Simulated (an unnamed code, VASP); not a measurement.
**In4PN3: VASP beside the unnamed code**

File POSCAR:

```
In4PN3
1.0
   -2.6251742047      2.6251742047      5.1509026355
    2.6251742047     -2.6251742047      5.1509026355
    2.6251742047      2.6251742047     -5.1509026355
N In P
3 4 1
Direct
    0.2500000000      0.7500000000      0.5000000000
    0.5000000000      0.5000000000      0.0000000000
    0.7500000000      0.2500000000      0.5000000000
    0.8596626158      0.4111234247      0.0000000000
    0.1403373842      0.1403373842      0.5514608088
    0.4111234247      0.8596626158      0.0000000000
    0.5888765753      0.5888765753      0.4485391912
    0.0000000000      0.0000000000      0.0000000000
```

INCAR.step1

```
SYSTEM = In4PN3
  PREC = Accurate
  ENCUT = 520
  ISMEAR = -1
  SIGMA = 0.02
  LREAL = .False.
  LASPH = .True.
  NELM = 80
  NBANDS = 46
  GGA = PE
  ALGO = Normal
  EDIFF = 1E-4
  LWAVE = .True.
  LCHARG = .False.
```

Contents of INCAR.step2:

```
SYSTEM = In4PN3
  PREC = Accurate
  ENCUT = 520
  EDIFF = 1E-6
  ISMEAR = -1
  SIGMA = 0.02
  LREAL = .False.
  LASPH = .True.
  NELM = 80
  ALGO = Normal
  ISIF = 2
  LWAVE = .False.
  LCHARG = .False.
  METAGGA = R2SCAN
  LMIXTAU = .True.
  NBANDS = 46
  ISTART = 1
```

File KPOINTS:

```
Automatic mesh
0
Gamma
  6 6 6
  0 0 0
```

Input for the unnamed code:

```yaml
crystal:
  lattice:
    - [-2.6251742047, 2.6251742047, 5.1509026355]
    - [2.6251742047, -2.6251742047, 5.1509026355]
    - [2.6251742047, 2.6251742047, -5.1509026355]
  atoms:
    - { symbol: "N", position: [0.25, 0.75, 0.5] }
    - { symbol: In, position: [0.8596626158, 0.4111234247, 0.0] }
    - { symbol: "N", position: [0.5, 0.5, 0.0] }
    - { symbol: In, position: [0.1403373842, 0.1403373842, 0.5514608088] }
    - { symbol: "N", position: [0.75, 0.25, 0.5] }
    - { symbol: In, position: [0.4111234247, 0.8596626158, 0.0] }
    - { symbol: P, position: [0.0, 0.0, 0.0] }
    - { symbol: In, position: [0.5888765753, 0.5888765753, 0.4485391912] }
kpoints:
  mp_grid: { grid: [6, 6, 6] }
hamiltonian:
  xc: r2scan
scf:
  occupations: { method: fermi_dirac, width: 0.02 }
  n_extra_bands: 6
output:
  forces: true
  stress: true
  eigenvalues: true
```

Alike in both runs: task single point; functional r2SCAN; k mesh 6 × 6 × 6; occupations fermi-dirac, width 0.02 eV; no spin polarisation.

|  | VASP | unnamed code |
| --- | --- | --- |
| version | VASP 6.6.1 | unnamed code |
| potentials or method | VASP PAW PBE potentials, release 64 (N, In_d, P) | plane waves, PAW |
| plane-wave cutoff (eV) | 520 | 500 |
| valence electrons in the cell | 72 | 72 |

The unnamed code gave:

```
pressure (GPa)                     : 0.0
rms of the force components (eV/Å) : 0.000
```

Which values does VASP return?

Pressure (GPa): 0.2; rms of the force components (eV/Å): 0.018.

VASP's potentials were made for PBE, not for r2SCAN.

Time and hardware:

|  | VASP | unnamed code |
| --- | --- | --- |
| wall time | not given | 16 s |
| run on | 1 core | 2 threads |
| processor | Intel Xeon 6975P-C (Granite Rapids) | Arm Neoverse V2 |
| launch command | `mpirun -np 1 vasp_std > vasp.out` | `dft run input.yaml --threads 2 --pin off --max-ram 3686MiB --backend cpu --events-out ev --progress --plain --runs-dir out` |

Each time is that of a single run on a shared host, so it is rough. A run may also have computed things that aren't shown. The unnamed code was a development build.
